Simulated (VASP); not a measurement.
Set up this calculation in VASP 6.6.1, as the native input.

- Task: relaxation of the atoms
- Functional: PBE
- Potentials or basis: VASP PAW PBE potentials, release 64 (Li_sv, F)
- Cutoff: 650 eV
- k mesh: 6 × 6 × 1
- Occupations: fermi-dirac, width 0.1 eV
- Spin: no spin polarisation
- Dipole correction: yes
- Further INCAR settings: ALGO = Normal; EDIFF = 1e-07; NELMDL = -8; IBRION = 2; EDIFFG = -0.03; NSW = 50

The structure of LiF lies in POSCAR:

```
LiF
1.0
    2.8482261146      0.0000000000      0.0000000000
    1.4241130573      2.4666361710      0.0000000000
    0.0000000000      0.0000000000     20.1394840950
Li F
4 4
Direct
    0.0000000000      0.0000000000      0.2979222294
    0.3333333333      0.3333333333      0.4133952412
    0.6666666667      0.6666666667      0.5288682529
    0.0000000000      0.0000000000      0.6443412647
    0.6666666667      0.6666666667      0.3556587353
    0.0000000000      1.0000000000      0.4711317471
    0.3333333333      0.3333333333      0.5866047588
    0.6666666667      0.6666666667      0.7020777706
```

The input as run:

INCAR

```
SYSTEM = LiF
ALGO = Normal
DIPOL = 0.5 0.5 0.500
EDIFF = 1E-7
EDIFFG = -0.03
ENCUT = 650
GGA = PE
GGA_COMPAT = .False.
IBRION = 2
IDIPOL = 3
ISIF = 2
ISMEAR = -1
LASPH = .True.
LCHARG = .False.
LDIPOL = .True.
LREAL = .False.
LWAVE = .False.
NELM = 120
NELMDL = -8
NELMIN = 4
NSW = 50
PREC = Accurate
SIGMA = 0.1
```

KPOINTS

```
k-points
0
Gamma
  6 6 1
  0 0 0
```

Potentials or basis: VASP PAW PBE potentials, release 64 (Li_sv, F).

Launch:

```sh
$ cat potpaw_PBE.64/Li_sv/POTCAR potpaw_PBE.64/F/POTCAR > POTCAR
$ mpirun -np 1 vasp_std > vasp.out
```

It gave:

```
Energy gained by relaxing    : 213.3 meV/atom
Ionic steps                  : 29
Largest force after relaxing : 0.019 eV/Å
Band gap on the k mesh       : 6.76 eV (least direct gap 6.76 eV)
```

Caveat: the k points lie up to 0.42 Å⁻¹ apart.

Wall time 33 min on 1 thread of Oxide Virtual Turin-like Processor, on a shared host, peak memory 0.27 GiB.
